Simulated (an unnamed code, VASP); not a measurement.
# Two plane-wave programs on Y

```
Y
1.0
     0.00000    2.52228    2.52228
     2.48500    0.03728    2.48500
     2.48500    2.48500    0.03728
Y
1
Direct
  0.00000 0.00000 0.00000
```

Change from the starting cell: strain +0.0300 x Voigt [0, 0, 0, 1, 0, 0], atoms carried along.

Alike in both runs: task single point; functional r2SCAN; k mesh 16 × 16 × 16; occupations gaussian, width 0.15 eV; no spin polarisation.

```csv
,VASP,unnamed code
version,VASP 6.6.1,unnamed code
potentials or method,"VASP PAW PBE potentials, release 64 (Y_sv)","scalar-relativistic, plane waves, PAW"
plane-wave cutoff (eV),520,500
valence electrons in the cell,11,11
```

```csv
,VASP,unnamed code,unnamed code less VASP
gap on the k mesh at the Fermi level (eV),none,none,-
pressure (GPa),3.4,3.4,-0.08
"traceless stress, the component that is largest in VASP (GPa)",-0.99,-0.99,-0.001
```

VASP's potentials were made for PBE, not for r2SCAN. A gap of «none» marks a metal or a gap that the smearing closes.

How long it took:

|  | VASP | unnamed code |
| --- | --- | --- |
| wall time | not given | 26 s |
| run on | 1 core | 1 thread |
| processor | AMD EPYC 9R45 (Zen 5) | Arm Neoverse V1 |
| launch command | `mpirun -np 1 vasp_std > vasp.out` | `dft run input.yaml --threads 1 --pin off --max-ram 2560MiB --backend cpu --events-out ev --progress --plain --runs-dir out` |

Each time is that of a single run on a host shared with other jobs, which can slow it. A run may also have computed things that aren't shown. The unnamed code was a development build. These times show the scale of the cost.
